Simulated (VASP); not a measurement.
# Si3N in VASP: single point with PBE+D3(BJ)

Aim: the single point of Si3N with PBE+D3(BJ).

Program: VASP 6.6.1. These are calculated values, not measurements. Logs are shortened: lines on timing, memory, paths and dates and some standing lists are left out, and cuts for length are marked.

## (1) The cell of the first run

The cell holds a slab with vacuum, 8 atoms: a = 3.816 Å, b = 3.816 Å, c = 25.791 Å, α = 90.00°, β = 90.00°, γ = 120.00°.

## (2) Single point, PBE+D3(BJ)

Contents of INCAR:

```
SYSTEM = Si3N
PREC = Accurate
ENCUT = 1000
EDIFF = 1E-6
ISMEAR = 0
SIGMA = 0.05
LREAL = .False.
LASPH = .True.
NELM = 120
ALGO = Normal
ISIF = 2
LWAVE = .False.
LCHARG = .True.
LDIPOL = .True.
IDIPOL = 3
DIPOL = 0.5 0.5 0.361
GGA = PE
IVDW = 12
LELF = .True.
LVHAR = .True.
LVACPOTAV = .True.
NBANDS = 27
GGA_COMPAT = .False.
NELMDL = -8
```

Contents of KPOINTS:

```
regular mesh
0
Gamma
  9 9 1
  0 0 0
```

Contents of POSCAR:

```
Si3N
1.0
    3.8155170197      0.0000000000      0.0000000000
   -1.9077585099      3.3043346676      0.0000000000
    0.0000000000      0.0000000000     25.7913833664
Si N
6 2
Direct
    0.6666666667      0.3333333333      0.1550905565
    0.3333333333      0.6666666667      0.1859793801
    0.3333333333      0.6666666667      0.2774751471
    0.6666666667      0.3333333333      0.3070263804
    0.6666666667      0.3333333333      0.3997350368
    0.3333333333      0.6666666667      0.4261649408
    0.6666666667      1.3333333333      0.5463601221
    0.6666666667      1.3333333333      0.5890100252
```

Potentials or basis: VASP PAW PBE potentials, release 64 (Si, N_h).

Command:

```console
cat potpaw_PBE.64/Si/POTCAR potpaw_PBE.64/N_h/POTCAR > POTCAR
mpirun -np 1 vasp_std > vasp.out
```

OUTCAR:

```text
SYSTEM = Si3N
   PREC = Accurate
   ENCUT = 1000
   EDIFF = 1E-6
   ISMEAR = 0
   LREAL = .False.
   LASPH = .True.
   NELM = 120
   ISIF = 2
   GGA = PE
   IVDW = 12
   NELMDL = -8
 IVDW          = 12

 ion  position               nearest neighbor table
   1  0.667  0.333  0.155-   2 2.34   2 2.34   2 2.34
   2  0.333  0.667  0.186-   1 2.34   1 2.34   1 2.34   3 2.36
   3  0.333  0.667  0.277-   4 2.33   4 2.33   4 2.33   2 2.36
   4  0.667  0.333  0.307-   3 2.33   3 2.33   3 2.33   5 2.39
   5  0.667  0.333  0.400-   6 2.31   6 2.31   6 2.31   4 2.39
   6  0.333  0.667  0.426-   5 2.31   5 2.31   5 2.31
   7  0.667  0.333  0.546-   8 1.10
   8  0.667  0.333  0.589-   7 1.10

  LATTYP: Found a hexagonal cell.
 ALAT       =     3.8155170197
 C/A-ratio  =     6.7596038055

  Lattice vectors:

 A1 = (   3.8155170197,   0.0000000000,   0.0000000000)
 A2 = (  -1.9077585099,   3.3043346676,   0.0000000000)
 A3 = (   0.0000000000,   0.0000000000,  25.7913833664)

Analysis of symmetry for initial positions (statically):
=====================================================================
 Subroutine PRICEL returns:
 Original cell was already a primitive cell.

 Routine SETGRP: Setting up the symmetry group for a
 hexagonal supercell.

 Subroutine GETGRP returns: Found  6 space group operations
 (whereof  6 operations were pure point group operations)
 out of a pool of 24 trial point group operations.

The static configuration has the point symmetry C_3v.

Analysis of symmetry for dynamics (positions and initial velocities):
=====================================================================
 Subroutine PRICEL returns:
 Original cell was already a primitive cell.

 Routine SETGRP: Setting up the symmetry group for a
 hexagonal supercell.

 Subroutine GETGRP returns: Found  6 space group operations
 (whereof  6 operations were pure point group operations)
 out of a pool of 24 trial point group operations.

The dynamic configuration has the point symmetry C_3v.

 Subroutine INISYM returns: Found  6 space group operations
 (whereof  6 operations are pure point group operations),
 and found     1 'primitive' translations

----------------------------------------------------------------------------------------

                                     Primitive cell

  volume of cell :     325.1712

  direct lattice vectors                    reciprocal lattice vectors
     3.815517020  0.000000000  0.000000000     0.262087679  0.151316392  0.000000000
    -1.907758510  3.304334668  0.000000000     0.000000000  0.302632784  0.000000000
     0.000000000  0.000000000 25.791383366     0.000000000  0.000000000  0.038772639

  length of vectors
     3.815517020  3.815517020 25.791383366     0.302632784  0.302632784  0.038772639

  position of ions in fractional coordinates (direct lattice)
     0.666666667  0.333333333  0.155090556
     0.333333333  0.666666667  0.185979380
     0.333333333  0.666666667  0.277475147
     0.666666667  0.333333333  0.307026380
     0.666666667  0.333333333  0.399735037
     0.333333333  0.666666667  0.426164941
     0.666666667  0.333333333  0.546360122
     0.666666667  0.333333333  0.589010025

  ion indices of the primitive-cell ions
   primitive index   ion index
                 1           1
                 2           2
                 3           3
                 4           4
                 5           5
                 6           6
                 7           7
                 8           8

----------------------------------------------------------------------------------------

 KPOINTS: regular mesh

Automatic generation of k-mesh.
 Grid dimensions read from file:
 generate k-points for:    9    9    1

 Generating k-lattice:

  Cartesian coordinates                     Fractional coordinates (reciprocal lattice)
     0.029120853  0.016812932  0.000000000     0.111111111  0.000000000  0.000000000
     0.000000000  0.033625865  0.000000000     0.000000000  0.111111111  0.000000000
     0.000000000  0.000000000  0.038772639     0.000000000  0.000000000  1.000000000

  Length of vectors
     0.033625865  0.033625865  0.038772639

  Shift w.r.t. Gamma in fractional coordinates (k-lattice)
     0.000000000  0.000000000  0.000000000

 Subroutine IBZKPT returns following result:
 ===========================================

 Found     12 irreducible k-points:

 Following reciprocal coordinates:
            Coordinates               Weight
  0.000000  0.000000  0.000000      1.000000
  0.111111  0.000000  0.000000      6.000000
  0.222222 -0.000000  0.000000      6.000000
  0.333333  0.000000  0.000000      6.000000
  0.444444 -0.000000  0.000000      6.000000
  0.111111  0.111111  0.000000      6.000000
  0.222222  0.111111  0.000000     12.000000
  0.333333  0.111111  0.000000     12.000000
  0.444444  0.111111  0.000000      6.000000
  0.222222  0.222222  0.000000      6.000000
  0.333333  0.222222  0.000000     12.000000
  0.333333  0.333333  0.000000      2.000000
   k-points           NKPTS =     12   k-points in BZ     NKDIM =     12   number of bands    NBANDS=     27
   number of dos      NEDOS =    301   number of ions     NIONS =      8
   total plane-waves  NPLWV = 432000
   dimension x,y,z NGX =    40 NGY =   40 NGZ =  270
   dimension x,y,z NGXF=    80 NGYF=   80 NGZF=  540
   ions per type =               6   2
   NGX,Y,Z   is equivalent  to a cutoff of  17.43, 17.43, 17.40 a.u.
   NGXF,Y,Z  is equivalent  to a cutoff of  34.86, 34.86, 34.81 a.u.
 SYSTEM =  Si3N
   PREC   = accura    normal or accurate (medium, high low for compatibility)
   ISTART =      0    job   : 0-new  1-cont  2-samecut
   ICHARG =      2    charge: 1-file 2-atom 10-const
   ISPIN  =      1    spin polarized calculation?
   LNONCOLLINEAR =      F non collinear calculations
   LSORBIT =      F    spin-orbit coupling
   LASPH  =      T    aspherical Exc in radial PAW
   ENCUT  = 1000.0 eV  73.50 Ry    8.57 a.u.   9.84  9.84 66.50*2*pi/ulx,y,z
   NELM   =    120;   NELMIN=  2; NELMDL= -8     # of ELM steps
   EDIFF  = 0.1E-05   stopping-criterion for ELM
   LREAL  =      F    real-space projection
   EDIFFG = 0.1E-04   stopping-criterion for IOM
   NSW    =      0    number of steps for IOM
   IBRION =     -1    ionic relax: 0-MD 1-quasi-New 2-CG
   NFREE  =      0    steps in history (QN), initial steepest desc. (CG)
   ISIF   =      2    stress and relaxation
   ISYM   =      2    0-nonsym 1-usesym 2-fastsym
   POTIM  = 0.5000    time-step for ionic-motion
   TEBEG  =    0.0;   TEEND  =   0.0 temperature during run
   PSTRESS=    0.0 pullay stress
   NELECT =      34.0000    total number of electrons
   NUPDOWN=      -1.0000    fix difference up-down
   EMIN   =  10.00;   EMAX   =-10.00  energy-range for DOS
   EFERMI =   0.00;   METHOD = LEGACY
   ISMEAR =     0;   SIGMA  =   0.05  broadening in eV -4-tet -1-fermi 0-gaus
   EFERMI_NEDOS =   21; number of points for ismear=-14 and -15
   IALGO  =     38    algorithm
   IMIX   =      4    mixing-type and parameters
     AMIX     =   0.40;   BMIX     =  1.00
     AMIX_MAG =   1.60;   BMIX_MAG =  1.00
  volume/ion in A,a.u.               =      40.65       274.30
  Fermi-wavevector in a.u.,A,eV,Ry     =   0.771253  1.457458  8.093179  0.594832
  Thomas-Fermi vector in A             =   1.872632
   LORBIT       =      0    0 simple, 1 ext, 2 COOP (PROOUT), +10 PAW based schemes
   GGA     = PE    functional components
   LHFCALC =     F    Hartree Fock is set to
   AEXX    =    0.0000 exact exchange contribution
   IVDW    =    12    specifies the selected vdW correction
   LEPSILON=     F    determine dielectric tensor
   LRPA    =     F    only Hartree local field effects (RPA)
 non-spin polarized calculation
 Gauss-broadening in eV      SIGMA  =   0.05
  energy-cutoff  :     1000.00
  volume of cell :      325.17
 maximum number of plane-waves:     23397
 NGX is ok and might be reduce to    40

 dipolmoment           0.000000      0.000000      0.063874 electrons x Angstroem

 number of electron      34.0000000 magnetization

 dipolmoment           0.000000      0.000000     -0.006080 electrons x Angstroem

 Free energy of the ion-electron system (eV)
  ---------------------------------------------------
  ext. energy  EPLUGINS =         0.00000000
  ---------------------------------------------------
  free energy    TOTEN  =       -46.86851176 eV

  energy without entropy =      -46.86572745  energy(sigma->0) =      -46.86711960

 E-fermi :  -0.2282     XC(G=0):  -4.9144

 val. band max:       -0.2480381545   @ k =   0.0000   0.0000   0.0000
 cond. band min:      -0.1289691067   @ k =   0.4444   0.1111   0.0000
 fundamental gap:      0.1190690478
 Fermi energy:        -0.2281991963

 k-point     1 :       0.0000    0.0000    0.0000
  band No.  band energies     occupation
      1     -24.2125      2.00000
      2     -12.0752      2.00000
      3     -11.2691      2.00000
      4     -10.3385      2.00000
      5      -9.5802      2.00000
      6      -7.3313      2.00000
[... 19 lines left out ...]
     26       3.1227      0.00000
     27       3.1227      0.00000

 k-point     2 :       0.1111    0.0000    0.0000
  band No.  band energies     occupation
      1     -24.2081      2.00000
      2     -11.9300      2.00000
      3     -11.1240      2.00000
      4     -10.1922      2.00000
      5      -9.5603      2.00000
      6      -7.4100      2.00000
[... 292 lines left out ...]
 k-point    12 :       0.3333    0.3333    0.0000
  band No.  band energies     occupation
      1     -24.1703      2.00000
      2      -9.4240      2.00000
      3      -9.0216      2.00000
      4      -8.9253      2.00000
      5      -7.9126      2.00000
      6      -7.6938      2.00000
[... 19 lines left out ...]
     26       5.7138      0.00000
     27       5.8344      0.00000

------------------------ aborting loop because EDIFF is reached ----------------------------------------

 Edisp (eV)   -1.80944

 E8    (eV) :    -0.7499

  FORCE on cell =-STRESS in cart. coord.  units (eV):
  Direction    XX          YY          ZZ          XY          YZ          ZX
  --------------------------------------------------------------------------------------
  -------------------------------------------------------------------------------------
  Total       0.63270     0.63270     0.33244    -0.00000    -0.00000    -0.00000
  in kB       3.11744     3.11744     1.63799    -0.00000    -0.00000    -0.00000
  external pressure =        2.62 kB  Pullay stress =        0.00 kB

 VOLUME and BASIS-vectors are now :
 -----------------------------------------------------------------------------
  energy-cutoff  :     1000.00
  volume of cell :      325.17
      direct lattice vectors                 reciprocal lattice vectors
     3.815517020  0.000000000  0.000000000     0.262087679  0.151316392  0.000000000
    -1.907758510  3.304334668  0.000000000     0.000000000  0.302632784  0.000000000
     0.000000000  0.000000000 25.791383366     0.000000000  0.000000000  0.038772639

 POSITION                                       TOTAL-FORCE (eV/Angst)
 -----------------------------------------------------------------------------------
      1.90776      1.10144      4.00000        -0.000000     -0.000000      0.474053
     -0.00000      2.20289      4.79667        -0.000000     -0.000000     -0.578698
     -0.00000      2.20289      7.15647        -0.000000     -0.000000      0.113288
      1.90776      1.10144      7.91864        -0.000000     -0.000000      0.026333
      1.90776      1.10144     10.30972        -0.000000     -0.000000     -0.012040
     -0.00000      2.20289     10.99138        -0.000000     -0.000000     -0.030282
      1.90776      1.10144     14.09138        -0.000000      0.000000     -0.512322
      1.90776      1.10144     15.19138         0.000000     -0.000000      0.519668
 -----------------------------------------------------------------------------------
    total drift:                               -0.000001      0.000000      0.000076

  FREE ENERGIE OF THE ION-ELECTRON SYSTEM (eV)
  ---------------------------------------------------
  free  energy   TOTEN  =       -48.6779494462 eV

  energy  without entropy=      -48.6751651394  energy(sigma->0) =      -48.67655729

 vacuum level on the upper side and lower side of the slab         4.456         4.543
```

Run time: 10 min. Hardware: 1 thread of Intel Xeon Platinum 8375C at 2.90GHz (Ice Lake), shared host; peak memory 0.9 GiB.

What came out:

- Free energy: -48.6779 eV
- Largest force: 0.579 eV/Å
- Band gap on the k mesh: zero (bands 17 and 18 overlap by 0.08 eV)
- Dispersion energy per atom: -0.226 eV

Forces on the atoms (eV/Å):
```
Si   0.000  0.000  0.474
Si   0.000  0.000 -0.579
Si   0.000  0.000  0.113
Si   0.000  0.000  0.026
Si   0.000  0.000 -0.012
Si   0.000  0.000 -0.030
N    0.000  0.000 -0.512
N    0.000  0.000  0.520
```

The gap in the log of VASP goes by the Fermi energy; the results here count the filled bands.